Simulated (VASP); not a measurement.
Input of a VASP 6.6.1 run:

File INCAR:

```
SYSTEM = CrGe4Mo
  ALGO = Normal
  EDIFF = 1E-6
  ENCUT = 500
  GGA = RP
  GGA_COMPAT = .False.
  ISIF = 2
  ISMEAR = 0
  LASPH = .True.
  LCHARG = .False.
  LREAL = .False.
  LWAVE = .False.
  NBANDS = 50
  NELM = 120
  PREC = Accurate
  SIGMA = 0.1
```

The input KPOINTS:

```
k-points
0
Gamma
  12 12 6
  0 0 0
```

File POSCAR:

```
CrGe4Mo
1.0
    3.2902351000      0.0000000000      0.0000000000
    0.0000000000      3.2902351000      0.0000000000
    0.0000000000      0.0000000000      8.1700603000
Cr Ge Mo
1 4 1
Direct
    0.0000000000      0.0000000000      0.0000000000
    0.0000000000      0.0000000000      0.6661190000
    0.5000000000      0.5000000000      0.1562800000
    0.0000000000      0.0000000000      0.3338810000
    0.5000000000      0.5000000000      0.8437200000
    0.5000000000      0.5000000000      0.5000000000
```

Potentials or basis: VASP PAW PBE potentials, release 64 (Cr_pv, Ge_d, Mo_sv).

Command:

```bash
$ cat potpaw_PBE.64/Cr_pv/POTCAR potpaw_PBE.64/Ge_d/POTCAR potpaw_PBE.64/Mo_sv/POTCAR > POTCAR
$ mpirun -np 1 vasp_std > vasp.out
```

(1) What does it give for the band gap on the k mesh?

(2) Estimate the pressure.

(3) Estimate the largest force.

Results:

(1) zero (bands 41 and 42 overlap by 0.72 eV).

(2) 3.0 GPa.

(3) 0.041 eV/Å.

Caveat: the PAW data sets were made with another functional, which shifts forces and pressure a little; the run has no spin polarisation.

The RPBE single point behind this (6 atoms in its input) took 10 min of wall time on one MPI rank of virtual AMD Turin. The host was shared, so the time is rough.
